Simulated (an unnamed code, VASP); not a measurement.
**Two plane-wave programs on S**

```
S
1.0
     5.66565    0.00000    0.00000
    -2.83282    4.90659    0.00000
     0.00000    0.00000    3.47329
S
3
Direct
  0.00000 0.00000 0.00000
  0.33333 0.66667 0.50000
  0.66667 0.33333 0.50000
```

Alike in both runs: task relaxation of cell and atoms; functional PBE; k mesh 6 × 6 × 6; occupations gaussian, width 0.1 eV; no spin polarisation.

|  | VASP | unnamed code |
| --- | --- | --- |
| version | VASP 6.6.1 | unnamed code |
| potentials or method | VASP PAW PBE potentials, release 64 (S), cutoff 600 eV | scalar-relativistic, plane waves, PAW |
| valence electrons in the cell | 18 | 18 |

|  | VASP | unnamed code | unnamed code less VASP |
| --- | --- | --- | --- |
| gap on the k mesh at the Fermi level, each at its own relaxed structure (eV) | none | none | - |
| relaxed volume (Å³/atom) | 24.73 | 24.61 | -0.122 |
| relaxed length of the cell vector where the two differ most in proportion (Å) | 6.346 | 6.329 | -0.0163 |

A gap of «none» marks a metal or a gap that the smearing closes.

Noted on VASP's run: the volume moved by over 15 %.
